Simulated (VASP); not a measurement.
Wanted: the native input for a VASP 6.6.1 run.

| Quantity | Value |
| --- | --- |
| Task | single point |
| Functional | PBEsol |
| Potentials or basis | VASP PAW PBE potentials, release 64 (Fe) |
| Cutoff | 520 eV |
| k mesh | 9 × 9 × 13 |
| Occupations | fermi-dirac, width 0.1 eV |
| Spin | no spin polarisation |
| Dipole correction | no |
| Further INCAR settings | ALGO = Normal; EDIFF = 1e-06; NBANDS = 19 |

The structure of Fe lies in POSCAR:

```
Fe
1.0
    3.8094953719      0.0000000000      0.0000000000
   -1.9047476859      3.2991197677      0.0000000000
    0.0000000000      0.0000000000      2.3929989098
Fe
3
Direct
    1.0000000000      1.0000000000      0.0000000000
    0.3333333333      0.6666666667      0.5000000000
    0.6666666667      0.3333333333      0.5000000000
```

This isn't the form of Fe at room conditions, which is bcc.

One way to write it, as run:

INCAR

```
SYSTEM = Fe
ALGO     = Normal         ! electronic algorithm
EDIFF    = 1E-6           ! SCF threshold, eV
ENCUT    = 520            ! plane-wave cutoff, eV
GGA      = PS             ! functional
ISIF     = 2              ! what is computed and relaxed
ISMEAR   = -1             ! smearing method
LASPH    = .True.         ! aspherical terms in the spheres
LCHARG   = .False.        ! write CHGCAR
LREAL    = .False.        ! projectors in reciprocal space
LWAVE    = .False.        ! write WAVECAR
NBANDS   = 19             ! bands
NELM     = 60             ! most SCF steps
PREC     = Accurate       ! precision mode
SIGMA    = 0.1            ! smearing width, eV
```

KPOINTS

```
k-points
0
Gamma
  9 9 13
  0 0 0
```

Potentials or basis: VASP PAW PBE potentials, release 64 (Fe).

Launch:

```bash
$ cat potpaw_PBE.64/Fe/POTCAR > POTCAR
$ mpirun -np 1 vasp_std > vasp.out
```

Results of the run:

```yaml
Pressure: -0.3 GPa
Band_gap_on_the_k_mesh: zero (bands 12 and 13 overlap by 1.49 eV)
```

Caveat: the PAW data sets were made with another functional, which shifts forces and pressure a little; the run has no spin polarisation.

Wall time 36 s on 1 thread of Intel Xeon 8259CL, with other jobs on the host, peak memory 0.16 GiB.
